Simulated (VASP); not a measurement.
# Ho (Im-3m) in VASP: further runs, part 2 of 2

VASP 6.6.1. The steps go on from the part before.

## Step 3: Electric field gradients, PBE, collinear spin, ferromagnetic start (volume scaled by 0.9405)

INCAR reads:

```
PREC     = Accurate       # precision mode
ENCUT    = 520            # plane-wave cutoff, eV
EDIFF    = 1E-8           # SCF threshold, eV
ISMEAR   = -1             # smearing method
SIGMA    = 0.08           # smearing width, eV
LREAL    = False          # projectors in reciprocal space
LASPH    = True           # aspherical terms in the spheres
NELM     = 150            # most SCF steps
ALGO     = Normal         # electronic algorithm
ISIF     = 2              # what is computed and relaxed
LWAVE    = False          # write WAVECAR
LCHARG   = False          # write CHGCAR
ISPIN    = 2              # spin polarisation
MAGMOM   = 4              # initial moments
LORBIT   = 11             # projections on sites
LMAXMIX  = 6              # l up to which the mixer works
GGA      = PE             # functional
LEFG     = True         
NBANDS   = 20             # bands
```

KPOINTS reads:

```
Automatic mesh
0
Gamma
  12 12 12
```

POSCAR reads:

```
Ho
1.0
   -2.0098067321      2.0098067321      2.0098067321
    2.0098067321     -2.0098067321      2.0098067321
    2.0098067321      2.0098067321     -2.0098067321
Ho
1
Direct
    0.0000000000      0.0000000000      0.0000000000
```

Potentials or basis: VASP PAW PBE potentials, release 64 (Ho).

Run with:

```
> cat potpaw_PBE.64/Ho/POTCAR > POTCAR
> mpirun -np 1 vasp_std > vasp.out
```

OUTCAR:

```text
PREC = Accurate
   ENCUT = 520
   EDIFF = 1E-8
   ISMEAR = -1
   LREAL = False
   LASPH = True
   NELM = 150
   ISIF = 2
   ISPIN = 2
   LORBIT = 11
   GGA = PE

 ion  position               nearest neighbor table
   1  0.000  0.000  0.000-

  LATTYP: Found a body centered cubic cell.
 ALAT       =     4.0196134642

  Lattice vectors:

 A1 = (  -2.0098067321,   2.0098067321,   2.0098067321)
 A2 = (   2.0098067321,  -2.0098067321,   2.0098067321)
 A3 = (   2.0098067321,   2.0098067321,  -2.0098067321)

Analysis of symmetry for initial positions (statically):
=====================================================================
 Subroutine PRICEL returns:
 Original cell was already a primitive cell.

 Routine SETGRP: Setting up the symmetry group for a
 body centered cubic supercell.

 Subroutine GETGRP returns: Found 48 space group operations
 (whereof 48 operations were pure point group operations)
 out of a pool of 48 trial point group operations.

The static configuration has the point symmetry O_h .

Analysis of symmetry for dynamics (positions and initial velocities):
=====================================================================
 Subroutine PRICEL returns:
 Original cell was already a primitive cell.

 Routine SETGRP: Setting up the symmetry group for a
 body centered cubic supercell.

 Subroutine GETGRP returns: Found 48 space group operations
 (whereof 48 operations were pure point group operations)
 out of a pool of 48 trial point group operations.

The dynamic configuration has the point symmetry O_h .

Analysis of structural, dynamic, and magnetic symmetry:
=====================================================================
 Subroutine PRICEL returns:
 Original cell was already a primitive cell.

 Routine SETGRP: Setting up the symmetry group for a
 body centered cubic supercell.

 Subroutine GETGRP returns: Found 48 space group operations
 (whereof 48 operations were pure point group operations)
 out of a pool of 48 trial point group operations.

The overall configuration has the point symmetry O_h .

 Subroutine INISYM returns: Found 48 space group operations
 (whereof 48 operations are pure point group operations),
 and found     1 'primitive' translations

----------------------------------------------------------------------------------------

                                     Primitive cell

  volume of cell :      32.4730

  direct lattice vectors                    reciprocal lattice vectors
    -2.009806732  2.009806732  2.009806732     0.000000000  0.248780140  0.248780140
     2.009806732 -2.009806732  2.009806732     0.248780140  0.000000000  0.248780140
     2.009806732  2.009806732 -2.009806732     0.248780140  0.248780140  0.000000000

  length of vectors
     3.481087373  3.481087373  3.481087373     0.351828248  0.351828248  0.351828248

  position of ions in fractional coordinates (direct lattice)
     0.000000000  0.000000000  0.000000000

  ion indices of the primitive-cell ions
   primitive index   ion index
                 1           1
[... 85 lines left out ...]
   EMIN   =  10.00;   EMAX   =-10.00  energy-range for DOS
   EFERMI =   0.00;   METHOD = LEGACY
   ISMEAR =    -1;   SIGMA  =   0.08  broadening in eV -4-tet -1-fermi 0-gaus
   EFERMI_NEDOS =   21; number of points for ismear=-14 and -15
   IALGO  =     38    algorithm
   IMIX   =      4    mixing-type and parameters
     AMIX     =   0.40;   BMIX     =  1.00
     AMIX_MAG =   1.60;   BMIX_MAG =  1.00
  volume/ion in A,a.u.               =      32.47       219.14
  Fermi-wavevector in a.u.,A,eV,Ry     =   1.415708  2.675300 27.269187  2.004229
  Thomas-Fermi vector in A             =   2.537118
   LORBIT       =     11    0 simple, 1 ext, 2 COOP (PROOUT), +10 PAW based schemes
   GGA     = PE    functional components
   LHFCALC =     F    Hartree Fock is set to
   AEXX    =    0.0000 exact exchange contribution
   IVDW    =     0    specifies the selected vdW correction
   LEPSILON=     F    determine dielectric tensor
   LRPA    =     F    only Hartree local field effects (RPA)
 spin polarized calculation
  energy-cutoff  :      520.00
  volume of cell :       32.47
 maximum number of plane-waves:       911
 NGX is ok and might be reduce to    28
   NGX = 13   NGY = 13   NGZ = 13

 number of electron      20.9999984 magnetization       3.6678497

 Free energy of the ion-electron system (eV)
  ---------------------------------------------------
  ext. energy  EPLUGINS =         0.00000000
  ---------------------------------------------------
  free energy    TOTEN  =        -6.48238395 eV

  energy without entropy =       -6.34819041  energy(sigma->0) =       -6.41528718

 E-fermi :   2.6258     XC(G=0):  -9.9602

 val. band max:        2.6243891463   @ k =   0.3333   0.2500  -0.0000
 cond. band min:       2.6307323986   @ k =  -0.3333   0.4167   0.2500
 fundamental gap:      0.0063432523
 Fermi energy:         2.6257948294

 spin component 1

 k-point     1 :       0.0000    0.0000    0.0000
  band No.  band energies     occupation
      1     -45.8841      1.00000
      2     -20.5693      1.00000
      3     -20.5693      1.00000
      4     -20.5693      1.00000
      5      -2.7328      1.00000
      6      -0.6796      1.00000
[... 541 lines left out ...]
     19      11.6360      0.00000
     20      13.8062      0.00000

 [... further k-points ...]

 spin component 2

 k-point     1 :       0.0000    0.0000    0.0000
  band No.  band energies     occupation
      1     -44.2945      1.00000
      2     -19.4083      1.00000
      3     -19.4083      1.00000
      4     -19.4083      1.00000
      5      -2.4638      1.00000
      6       1.6962      0.99999
[... 541 lines left out ...]
     19      11.9770      0.00000
     20      14.3458      0.00000

 [... further k-points ...]
[... 5 lines left out ...]
  --------------------------------------------------------------------------------------
  -------------------------------------------------------------------------------------
  Total        0.3212033      0.3212033      0.3212033     -0.0000000     -0.0000000     -0.0000000
  in kB       15.8477530     15.8477530     15.8477530     -0.0000000     -0.0000000     -0.0000000
  external PRESSURE =      15.8477530 kB  Pullay stress =       0.0000000 kB

 VOLUME and BASIS-vectors are now :
 -----------------------------------------------------------------------------
  energy-cutoff  :      520.00
  volume of cell :       32.47
      direct lattice vectors                 reciprocal lattice vectors
    -2.009806732  2.009806732  2.009806732     0.000000000  0.248780140  0.248780140
     2.009806732 -2.009806732  2.009806732     0.248780140  0.000000000  0.248780140
     2.009806732  2.009806732 -2.009806732     0.248780140  0.248780140  0.000000000

 POSITION                                       TOTAL-FORCE (eV/Angst)
 -----------------------------------------------------------------------------------
      0.00000      0.00000      0.00000         0.000000     -0.000000     -0.000000
 -----------------------------------------------------------------------------------
    total drift:                                0.000000     -0.000000      0.000000

  FREE ENERGIE OF THE ION-ELECTRON SYSTEM (eV)
  ---------------------------------------------------
  free  energy   TOTEN  =        -6.4823839502 eV

  energy  without entropy=       -6.3481904058  energy(sigma->0) =       -6.41528718

 Electric field gradients (V/A^2)
---------------------------------------------------------------------
 ion       V_xx      V_yy      V_zz      V_xy      V_xz      V_yz
---------------------------------------------------------------------
   1       0.000     0.000     0.000    -0.002    -0.002    -0.002
---------------------------------------------------------------------

 Electric field gradients after diagonalization (V/A^2)
 (convention: |V_zz| > |V_xx| > |V_yy|)
----------------------------------------------------------------------
 ion       V_xx      V_yy      V_zz     asymmetry (V_yy - V_xx)/ V_zz
----------------------------------------------------------------------
   1       0.002     0.002    -0.003       0.000
----------------------------------------------------------------------

           NMR quadrupolar parameters

 Cq : quadrupolar parameter    Cq=e*Q*V_zz/h
 eta: asymmetry parameters     (V_yy - V_xx)/ V_zz
 Q  : nuclear electric quadrupole moment in mb (millibarn)
----------------------------------------------------------------------
 ion       Cq(MHz)       eta       Q (mb)
----------------------------------------------------------------------
   1      -0.000       0.000       1.000
----------------------------------------------------------------------

 total charge

# of ion       s       p       d       f       tot
--------------------------------------------------
    1        2.121   5.710   0.400  10.308  18.538

 magnetization (x)

# of ion       s       p       d       f       tot
--------------------------------------------------
    1        0.003  -0.019   0.050   3.486   3.521
```

Run time: 8 min. Hardware: 1 thread of AMD EPYC 7R13, shared host; peak memory 0.21 GiB.

What came out:

| Item | Value |
| --- | --- |
| Free energy | -6.4824 eV |
| Pressure | 1.6 GPa |
| Net moment | 3.67 μB per cell |
| Site moments | Ho +3.52 μB |
| Valence electrons inside the program's atomic spheres | Ho 18.54 |

Levels at points of the mesh, in eV from the Fermi level:
Spin up:
```
           k point  band 10  band 11  band 12  band 13  band 14  band 15
(0.00, 0.00, 0.00)    -2.60    -2.60    -2.60     2.08     2.08     2.08
(0.50, 0.00, 0.00)    -2.49    -2.49    -2.21     0.38     0.85     4.04
(0.50, 0.50, 0.50)    -2.44    -2.44    -1.49    -1.49     5.80     5.80
```
Spin down:
| k point | band 5 | band 6 | band 7 | band 8 | band 9 | band 10 | band 11 | band 12 |
| --- | --- | --- | --- | --- | --- | --- | --- | --- |
| (0.00, 0.00, 0.00) | -5.09 | -0.93 | -0.93 | -0.93 | 0.22 | 0.22 | 0.22 | 0.77 |
| (0.50, 0.00, 0.00) | -1.93 | -0.87 | -0.81 | -0.77 | 0.09 | 0.14 | 0.18 | 0.62 |
| (0.50, 0.50, 0.50) | -1.21 | -1.21 | -0.72 | -0.72 | -0.72 | 0.07 | 0.07 | 0.07 |

Caveat: the magnetic or orbital state may not be the lowest; without QUAD_EFG the Cq values of the log hold for a quadrupole moment of 1 mb, not for the nuclei; spin-orbit coupling is left out, which moves the levels of the heavy elements.
